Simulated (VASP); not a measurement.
Set up this calculation in VASP 6.6.1, as the native input.

```
Task                   : single point
Functional             : PBE
Dispersion             : D3(BJ)
Potentials or basis    : VASP PAW PBE potentials, release 64 (Si, O)
Cutoff                 : 520 eV
k mesh                 : 2 × 2 × 2
Occupations            : fermi-dirac, width 0.05 eV
Spin                   : collinear spin, zero start
Starting moments       : [0.0, 0.0, 0.0, 0.0, 0.0, 0.0, 0.0, 0.0, 0.0, 0.0, 0.0, 0.0, 0.0, 0.0, 0.0, 0.0, 0.0] μB
Dipole correction      : no
Further INCAR settings : LREAL = Auto; ALGO = Normal; EDIFF = 1e-06; NBANDS = 53
```

The structure of Si16O (a cell with a defect) lies in POSCAR:

```
Si16O
1.0
    0.0000000000      5.4300000000      5.4300000000
    5.4300000000      0.0000000000      5.4300000000
    5.4300000000      5.4300000000      0.0000000000
Si O
16 1
Direct
    0.0414088398     -0.0483885820      0.0421270718
    0.1377071823      0.1167127072      0.1576335175
   -0.0033149171     -0.0634254144      0.5270902394
    0.2203038674     -0.0442817680      0.6978360958
   -0.0131307551      0.4742725599     -0.0017311234
    0.0840331492      0.6203867403      0.1302209945
   -0.0314548803      0.4421915285      0.4910865562
    0.0626887661      0.5751012891      0.6325414365
    0.5079189687      0.0323756906      0.0394106814
    0.6761418048      0.1550920810      0.1214088398
    0.5201841621      0.0844935543      0.4935359116
    0.6406445672      0.1696500921      0.6733149171
    0.4806906077      0.5550920810     -0.0138397790
    0.6398987109      0.6663259669      0.0943186004
    0.4287845304      0.5392817680      0.4923204420
    0.5291712707      0.6890423573      0.5997237569
    0.8602486188      0.2863996317      0.5112246777
```

The input as run:

INCAR

```
PREC = Accurate
ENCUT = 520
EDIFF = 1E-6
ISMEAR = -1
SIGMA = 0.05
LREAL = Auto
LASPH = T
NELM = 150
ALGO = Normal
ISIF = 2
LWAVE = F
LCHARG = F
ISPIN = 2
MAGMOM = 0 0 0 0 0 0 0 0 0 0 0 0 0 0 0 0 0
LORBIT = 11
GGA = PE
IVDW = 12
NBANDS = 53
```

KPOINTS

```
Automatic mesh
0
Gamma
  2 2 2
```

Potentials or basis: VASP PAW PBE potentials, release 64 (Si, O).

Launch:

```sh
$ cat potpaw_PBE.64/Si/POTCAR potpaw_PBE.64/O/POTCAR > POTCAR
$ mpirun -np 1 vasp_std > vasp.out
```

Results of the run:

* Pressure: -0.6 GPa
* Largest force: 2.527 eV/Å
* Band gap on the k mesh: 0.12 eV
* Net moment: 0.00 μB per cell
* Valence electrons inside the program's atomic spheres: Si 1.73, 1.68, 1.61, 1.64, 1.72, 1.59, 1.69, 1.65, 1.60, 1.58, 1.67, 1.66 (each value once); O 5.08
* Dispersion energy per atom: -0.308 eV

Caveat: the k points lie up to 0.50 Å⁻¹ apart.

It took 4.3 min on 1 thread of Intel(R) Xeon(R) 6975P-C (Granite Rapids), with other jobs on the host, peak memory 0.7 GiB.
